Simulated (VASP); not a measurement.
# HfO2 (Fm-3m) in VASP: single point with LDA

Aim: the single point of HfO2 with LDA.

Program: VASP 6.6.1. These are calculated values, not measurements. Logs are shortened: lines on timing, memory, paths and dates and some standing lists are left out, and cuts for length are marked.

### 1 The cell of the first run

The structure is cubic, space group Fm-3m (No. 225). The conventional cell has a = 5.002 Å, b = 5.002 Å, c = 5.002 Å, α = 90.00°, β = 90.00°, γ = 90.00°. Within 2.9 Å of Hf (site symmetry m-3m) lie 8 O at 2.17 Å. Within 2.9 Å of O (site symmetry -43m) lie 4 Hf at 2.17 Å and 6 O at 2.50 Å.

### 2 Single point, LDA

File INCAR:

```
SYSTEM = HfO2
PREC = Accurate ; ENCUT = 600
EDIFF = 1E-6 ; ISMEAR = 0
SIGMA = 0.02 ; LREAL = .FALSE.
LASPH = .TRUE. ; NELM = 120
ALGO = Normal ; ISIF = 2
LWAVE = .FALSE. ; LCHARG = .TRUE.
LELF = .TRUE. ; LVHAR = .TRUE.
NBANDS = 18 ; GGA_COMPAT = .FALSE.
```

File KPOINTS:

```
Automatic mesh
0
G
  8 8 8
  0 0 0
```

File POSCAR:

```
HfO2
1.0
    0.0000000000      2.5008846584      2.5008846584
    2.5008846584      0.0000000000      2.5008846584
    2.5008846584      2.5008846584      0.0000000000
Hf O
1 2
Direct
    0.0000000000      0.0000000000      0.0000000000
    0.2500000000      0.2500000000      0.2500000000
    0.7500000000      0.7500000000      0.7500000000
```

Potentials or basis: VASP PAW LDA potentials, release 64 (Hf_pv, O).

On the command line:

```
cat potpaw_LDA.64/Hf_pv/POTCAR potpaw_LDA.64/O/POTCAR > POTCAR
mpirun -np 1 vasp_std > vasp.out
```

OUTCAR:

```text
SYSTEM = HfO2
   PREC = Accurate
   ENCUT = 600
   EDIFF = 1E-6
   ISMEAR = 0
   LREAL = .FALSE.
   LASPH = .TRUE.
   NELM = 120
   ISIF = 2

 ion  position               nearest neighbor table
   1  0.000  0.000  0.000-   3 2.17   3 2.17   3 2.17   2 2.17   2 2.17   2 2.17   3 2.17   2 2.17

   2  0.250  0.250  0.250-   1 2.17   1 2.17   1 2.17   1 2.17
   3  0.750  0.750  0.750-   1 2.17   1 2.17   1 2.17   1 2.17

  LATTYP: Found a face centered cubic cell.
 ALAT       =     5.0017693168

  Lattice vectors:

 A1 = (   0.0000000000,   2.5008846584,   2.5008846584)
 A2 = (   2.5008846584,   0.0000000000,   2.5008846584)
 A3 = (   2.5008846584,   2.5008846584,   0.0000000000)

Analysis of symmetry for initial positions (statically):
=====================================================================
 Subroutine PRICEL returns:
 Original cell was already a primitive cell.

 Routine SETGRP: Setting up the symmetry group for a
 face centered cubic supercell.

 Subroutine GETGRP returns: Found 48 space group operations
 (whereof 48 operations were pure point group operations)
 out of a pool of 48 trial point group operations.

The static configuration has the point symmetry O_h .

Analysis of symmetry for dynamics (positions and initial velocities):
=====================================================================
 Subroutine PRICEL returns:
 Original cell was already a primitive cell.

 Routine SETGRP: Setting up the symmetry group for a
 face centered cubic supercell.

 Subroutine GETGRP returns: Found 48 space group operations
 (whereof 48 operations were pure point group operations)
 out of a pool of 48 trial point group operations.

The dynamic configuration has the point symmetry O_h .

 Subroutine INISYM returns: Found 48 space group operations
 (whereof 48 operations are pure point group operations),
 and found     1 'primitive' translations

----------------------------------------------------------------------------------------

                                     Primitive cell

  volume of cell :      31.2832

  direct lattice vectors                    reciprocal lattice vectors
     0.000000000  2.500884658  2.500884658    -0.199929252  0.199929252  0.199929252
     2.500884658  0.000000000  2.500884658     0.199929252 -0.199929252  0.199929252
     2.500884658  2.500884658  0.000000000     0.199929252  0.199929252 -0.199929252

[... 84 lines left out ...]
   NELM   =    120;   NELMIN=  2; NELMDL= -5     # of ELM steps
   EDIFF  = 0.1E-05   stopping-criterion for ELM
   LREAL  =      F    real-space projection
   EDIFFG = 0.1E-04   stopping-criterion for IOM
   NSW    =      0    number of steps for IOM
   IBRION =     -1    ionic relax: 0-MD 1-quasi-New 2-CG
   NFREE  =      0    steps in history (QN), initial steepest desc. (CG)
   ISIF   =      2    stress and relaxation
   ISYM   =      2    0-nonsym 1-usesym 2-fastsym
   POTIM  = 0.5000    time-step for ionic-motion
   TEBEG  =    0.0;   TEEND  =   0.0 temperature during run
   PSTRESS=    0.0 pullay stress
   NELECT =      22.0000    total number of electrons
   NUPDOWN=      -1.0000    fix difference up-down
   EMIN   =  10.00;   EMAX   =-10.00  energy-range for DOS
   EFERMI =   0.00;   METHOD = LEGACY
   ISMEAR =     0;   SIGMA  =   0.02  broadening in eV -4-tet -1-fermi 0-gaus
   EFERMI_NEDOS =   21; number of points for ismear=-14 and -15
   IALGO  =     38    algorithm
   IMIX   =      4    mixing-type and parameters
     AMIX     =   0.40;   BMIX     =  1.00
     AMIX_MAG =   1.60;   BMIX_MAG =  1.00
  volume/ion in A,a.u.               =      10.43        70.37
  Fermi-wavevector in a.u.,A,eV,Ry     =   1.455835  2.751129 28.836931  2.119455
  Thomas-Fermi vector in A             =   2.572823
   LORBIT       =      0    0 simple, 1 ext, 2 COOP (PROOUT), +10 PAW based schemes
   GGA     = CA    functional components
   LHFCALC =     F    Hartree Fock is set to
   AEXX    =    0.0000 exact exchange contribution
   IVDW    =     0    specifies the selected vdW correction
   LEPSILON=     F    determine dielectric tensor
   LRPA    =     F    only Hartree local field effects (RPA)
 non-spin polarized calculation
 Gauss-broadening in eV      SIGMA  =   0.02
  energy-cutoff  :      600.00
  volume of cell :       31.28
 maximum number of plane-waves:      1056
   NGX = 15   NGY = 15   NGZ = 15

 number of electron      22.0000000 magnetization

 Free energy of the ion-electron system (eV)
  ---------------------------------------------------
  ext. energy  EPLUGINS =         0.00000000
  ---------------------------------------------------
  free energy    TOTEN  =       -33.07377637 eV

  energy without entropy =      -33.07377637  energy(sigma->0) =      -33.07377637

 E-fermi :   4.5950     XC(G=0): -12.5262

 val. band max:        4.4136080646   @ k =   0.5000   0.5000   0.0000
 cond. band min:       8.1159596723   @ k =   0.5000   0.5000   0.0000
 fundamental gap:      3.7023516078
 Fermi energy:         4.5950287985

 k-point     1 :       0.0000    0.0000    0.0000
  band No.  band energies     occupation
      1     -24.8993      2.00000
      2     -24.8993      2.00000
      3     -24.8993      2.00000
      4     -14.3195      2.00000
      5     -10.9473      2.00000
      6      -1.2501      2.00000
[... 481 lines left out ...]
      5     -11.8875      2.00000
      6      -0.6922      2.00000
[... 10 lines left out ...]
     17      15.4352      0.00000
     18      17.2191      0.00000

 [... further k-points ...]

------------------------ aborting loop because EDIFF is reached ----------------------------------------

  FORCE on cell =-STRESS in cart. coord.  units (eV):
  Direction    XX          YY          ZZ          XY          YZ          ZX
  --------------------------------------------------------------------------------------
  -------------------------------------------------------------------------------------
  Total       -0.7103047     -0.7103047     -0.7103047      0.0000000      0.0000000     -0.0000000
  in kB      -36.3784587    -36.3784587    -36.3784587      0.0000000      0.0000000     -0.0000000
  external PRESSURE =     -36.3784587 kB  Pullay stress =       0.0000000 kB

 VOLUME and BASIS-vectors are now :
 -----------------------------------------------------------------------------
  energy-cutoff  :      600.00
  volume of cell :       31.28
      direct lattice vectors                 reciprocal lattice vectors
     0.000000000  2.500884658  2.500884658    -0.199929252  0.199929252  0.199929252
     2.500884658  0.000000000  2.500884658     0.199929252 -0.199929252  0.199929252
     2.500884658  2.500884658  0.000000000     0.199929252  0.199929252 -0.199929252

 POSITION                                       TOTAL-FORCE (eV/Angst)
 -----------------------------------------------------------------------------------
      0.00000      0.00000      0.00000         0.000000      0.000000      0.000000
      1.25044      1.25044      1.25044        -0.000000     -0.000000      0.000000
      3.75133      3.75133      3.75133         0.000000      0.000000     -0.000000
 -----------------------------------------------------------------------------------
    total drift:                                0.000000      0.000000      0.000000

  FREE ENERGIE OF THE ION-ELECTRON SYSTEM (eV)
  ---------------------------------------------------
  free  energy   TOTEN  =       -33.0737763659 eV

  energy  without entropy=      -33.0737763659  energy(sigma->0) =      -33.07377637
```

Wall time 24 s (1 thread of Intel Xeon 8481C, shared host); peak memory 0.15 GiB.

What came out:

| Property | Result |
| --- | --- |
| Free energy | -33.0738 eV |
| Pressure | -3.6 GPa |
| Band gap on the k mesh | 3.70 eV |

Caveat: the cell stands under tension; spin-orbit coupling is left out, which moves the levels of the heavy elements.
